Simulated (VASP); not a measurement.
# C (P6_3/mmc) in VASP: further runs, part 2 of 2

VASP 6.6.1. The steps go on from the part before.

### 5 Single point, r2SCAN

Input file POSCAR:

```
C
1.0
    2.5031953710      0.0000000000      0.0000000000
   -1.2515976855      2.1678307819      0.0000000000
    0.0000000000      0.0000000000      4.1688692747
C
4
Direct
    0.3333333333      0.6666666667      0.0002313176
    0.6666666667      0.3333333333      0.5002313176
    0.3333333333      0.6666666667      0.3747686824
    0.6666666667      0.3333333333      0.8747686824
```

Input file INCAR.step1:

```
  ALGO = Normal
  EDIFF = 1E-5
  ENCUT = 660
  GGA = PE
  GGA_COMPAT = False
  ISMEAR = 0
  LASPH = True
  LCHARG = False
  LREAL = False
  LWAVE = True
  NBANDS = 16
  NELM = 120
  PREC = Accurate
  SIGMA = 0.01
```

Input file INCAR.step2:

```
  ALGO = Normal
  EDIFF = 1E-6
  ENCUT = 660
  GGA_COMPAT = False
  ISIF = 2
  ISMEAR = 0
  ISTART = 1
  LASPH = True
  LCHARG = False
  LMIXTAU = True
  LREAL = False
  LWAVE = False
  METAGGA = R2SCAN
  NBANDS = 16
  NELM = 120
  PREC = Accurate
  SIGMA = 0.01
```

Input file KPOINTS:

```
k-points
0
Gamma
  6 6 2
```

Command:

```console
$ cat potpaw_PBE.64/C/POTCAR > POTCAR
$ cp INCAR.step1 INCAR
$ mpirun -np 1 vasp_std > vasp.out
$ cp INCAR.step2 INCAR
$ mpirun -np 1 vasp_std > vasp.out
```

Run time: 64 s. Hardware: 1 thread of AMD EPYC 7R43 (Zen 3), shared host; peak memory 0.11 GiB.

Results (log left out):

```
Free energy            : -39.2109 eV
Pressure               : 0.6 GPa
Largest force          : 0.074 eV/Å
Band gap on the k mesh : 3.56 eV (least direct gap 5.19 eV)
```

Forces on the atoms (eV/Å):
```
C    0.000  0.000 -0.074
C    0.000  0.000 -0.074
C    0.000  0.000  0.074
C    0.000  0.000  0.074
```

Stress tensor (GPa, compression positive):
```
0.76 0.00 0.00
0.00 0.76 0.00
0.00 0.00 0.30
```

Levels at points of the mesh, in eV from the valence-band top:
```
           k point  band 5  band 6  band 7  band 8  band 9  band 10  band 11  band 12
(0.00, 0.00, 0.00)   -3.28   -0.50    0.00    0.00    5.19     5.19     5.58     8.47
(0.50, 0.00, 0.00)   -9.77   -6.85   -6.24   -3.35    4.72     8.58     8.72     8.81
(0.00, 0.00, 0.50)   -1.97   -1.97   -1.97   -1.97    7.61     7.61     7.61     7.61
(0.50, 0.00, 0.50)   -5.41   -5.41   -5.13   -5.13    6.19     6.19     6.82     6.82
```

Caveat: the k points lie up to 0.75 Å⁻¹ apart; the PAW data sets were made with another functional, which shifts forces and pressure a little.

### 6 Single point, r2SCAN

POSCAR is that of step 5.

Input file INCAR.step1:

```
SYSTEM = C
  PREC = Accurate
  ENCUT = 660
  ISMEAR = 0
  SIGMA = 0.01
  LREAL = .FALSE.
  LASPH = .TRUE.
  NELM = 120
  NBANDS = 16
  GGA = PE
  ALGO = Normal
  EDIFF = 1E-5
  LWAVE = .TRUE.
  LCHARG = .FALSE.
  GGA_COMPAT = .FALSE.
```

Input file INCAR.step2:

```
SYSTEM = C
  PREC = Accurate
  ENCUT = 660
  EDIFF = 1E-6
  ISMEAR = 0
  SIGMA = 0.01
  LREAL = .FALSE.
  LASPH = .TRUE.
  NELM = 120
  ALGO = Normal
  ISIF = 2
  LWAVE = .FALSE.
  LCHARG = .TRUE.
  METAGGA = R2SCAN
  LMIXTAU = .TRUE.
  LELF = .TRUE.
  LVHAR = .TRUE.
  NBANDS = 16
  ISTART = 1
  GGA_COMPAT = .FALSE.
```

Input file KPOINTS:

```
regular mesh
0
G
  6 6 4
  0 0 0
```

Potentials or basis: VASP PAW PBE potentials, release 64 (C).

Command:

```console
$ cat potpaw_PBE.64/C/POTCAR > POTCAR
$ cp INCAR.step1 INCAR
$ mpirun -np 1 vasp_std > vasp.out
$ cp INCAR.step2 INCAR
$ mpirun -np 1 vasp_std > vasp.out
```

Run time: 81 s. Hardware: 1 thread of AMD EPYC 7R43 (Zen 3), shared host; peak memory 0.11 GiB.

It converged, with:

| Quantity | Value |
| --- | --- |
| Free energy | -39.2161 eV |
| Pressure | 0.2 GPa |
| Band gap on the k mesh | 3.56 eV (least direct gap 5.20 eV) |

Stress tensor (GPa, compression positive):
```
 0.32  0.00  0.00
 0.00  0.32  0.00
 0.00  0.00 -0.04
```

Levels at points of the mesh, in eV from the valence-band top:
| k point | band 6 | band 7 | band 8 | band 9 | band 10 | band 11 |
| --- | --- | --- | --- | --- | --- | --- |
| (0.00, 0.00, 0.00) | -0.50 | 0.00 | 0.00 | 5.19 | 5.19 | 5.58 |
| (0.50, 0.00, 0.00) | -6.85 | -6.24 | -3.35 | 4.72 | 8.58 | 8.72 |
| (0.00, 0.00, 0.50) | -1.97 | -1.97 | -1.97 | 7.62 | 7.62 | 7.62 |
| (0.50, 0.00, 0.50) | -5.41 | -5.13 | -5.13 | 6.19 | 6.19 | 6.82 |

Caveat: the k points lie up to 0.48 Å⁻¹ apart; the PAW data sets were made with another functional, which shifts forces and pressure a little.

### 7 Single point, PBE

Input file INCAR:

```
SYSTEM = C
PREC     = Accurate       ! precision mode
ENCUT    = 600            ! plane-wave cutoff, eV
EDIFF    = 1E-6           ! SCF threshold, eV
ISMEAR   = 0              ! smearing method
SIGMA    = 0.01           ! smearing width, eV
LREAL    = .False.        ! projectors in reciprocal space
LASPH    = .True.         ! aspherical terms in the spheres
NELM     = 120            ! most SCF steps
ALGO     = Normal         ! electronic algorithm
ISIF     = 2              ! what is computed and relaxed
LWAVE    = .False.        ! write WAVECAR
LCHARG   = .True.         ! write CHGCAR
GGA      = PE             ! functional
LELF     = .True.         ! ELF
LVHAR    = .True.       
NBANDS   = 16             ! bands
GGA_COMPAT= .False.
```

Input file KPOINTS:

```
Automatic mesh
0
Gamma
  9 9 6
  0 0 0
```

POSCAR is that of step 6.

Command:

```console
$ cat potpaw_PBE.64/C/POTCAR > POTCAR
$ mpirun -np 1 vasp_std > vasp.out
```

It took 36 s on 1 thread of AMD EPYC 7R43 (Zen 3), shared host; peak memory 0.1 GiB.

Results (log left out):

* Free energy: -36.2784 eV
* Pressure: 4.2 GPa
* Largest force: 0.015 eV/Å
* Band gap on the k mesh: 3.31 eV (least direct gap 4.99 eV)

Forces on the atoms (eV/Å):
```
C    0.000  0.000  0.015
C    0.000  0.000  0.015
C    0.000  0.000 -0.015
C    0.000  0.000 -0.015
```

Stress tensor (GPa, compression positive):
```
4.44 0.00 0.00
0.00 4.44 0.00
0.00 0.00 3.63
```

Levels at points of the mesh, in eV from the valence-band top:
```csv
k point,band 6,band 7,band 8,band 9,band 10,band 11
"(0.00, 0.00, 0.00)",-0.48,0.00,0.00,4.99,4.99,5.34
"(0.00, 0.00, 0.50)",-1.85,-1.85,-1.85,7.27,7.27,7.27
```

Caveat: the cell stands under pressure; an odd mesh through Γ misses points on the zone boundary, where band edges can lie.

### 8 The runs side by side

| level | potentials or basis | k mesh | cutoff (eV) | gap on the mesh (eV) | pressure (GPa) | largest force (eV/Å) |
| --- | --- | --- | --- | --- | --- | --- |
| LDA | VASP PAW LDA potentials, release 64 (C) | 6 × 6 × 2 | 600 | 3.10 | -9.5 | 0.08 |
| PBE | VASP PAW PBE potentials, release 64 (C) | 6 × 6 × 4 | 600 | 3.31 | 4.2 | 0.01 |
| r2SCAN | VASP PAW PBE potentials, release 64 (C) | 6 × 6 × 2 | 660 | 3.56 | 0.6 | 0.07 |
| r2SCAN | VASP PAW PBE potentials, release 64 (C) | 6 × 6 × 4 | 660 | 3.56 | 0.2 | - |
| PBE | VASP PAW PBE potentials, release 64 (C) | 9 × 9 × 6 | 600 | 3.31 | 4.2 | 0.02 |

Alike in all rows: task single point; no spin polarisation; cell as given; smearing gaussian 0.01 eV.

Caveats: some runs use coarse meshes; the PAW data sets were made with another functional, which shifts forces and pressure a little (at least some runs); the cell stands under pressure (at least some runs); an odd mesh through Γ misses points on the zone boundary, where band edges can lie (at least some runs).

Total energies depend on the potentials used, so only differences within one code and one set of settings carry meaning.
